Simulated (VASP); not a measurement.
The system is FeO.

```
Fe O
1.0
     1.51768    0.87623    2.51579
    -1.51768    0.87623    2.51579
     0.00000   -1.75247    2.51579
Fe O
1 1
Direct
  0.00000 0.00000 0.00000
  0.50000 0.50000 0.50000
```

Base run:

| Item | Value |
| --- | --- |
| Program | VASP 6.6.1 |
| Functional | PBEsol |
| Potentials or basis | VASP PAW PBE potentials, release 64 (Fe, O) |
| Cutoff | 600 eV |
| k mesh | 8 × 8 × 8 |
| Occupations | gaussian, width 0.05 eV |
| Spin | collinear spin, ferromagnetic start |
| Starting moments | [4.0, 0.0] μB |
| Hubbard terms | Fe d U = 7.0 eV |

Its results: band gap on the k mesh zero (filled and empty bands overlap); pressure -10.6 GPa; net moment 4.00 μB per cell; site moments Fe +3.96; O +0.14 μB.

Task: The run is repeated on the same cell with these changes: spin from collinear spin, ferromagnetic start to collinear spin, ferrimagnetic start; moments at the start from [4.0, 0.0] to [2.07, -0.31]. What comes out?

Result: Band gap on the k mesh zero (filled and empty bands overlap); pressure -7.6 GPa; net moment 4.00 μB per cell; site moments Fe +3.93; O +0.13 μB.

Caveats: the cell stands under tension; the PAW data sets were made with another functional, which shifts forces and pressure a little; a cell with one magnetic atom can't hold antiferromagnetic order, which such compounds often take.

Time and hardware: of two timed runs behind this (PBEsol+U single point; inputs of 2 atoms), the shorter needed 41 s of wall time and the longer 52 s, on one MPI rank of Intel Xeon 8481C. Launch command: `mpirun -np 1 vasp_std > vasp.out`. The hosts were shared, so the times are rough.
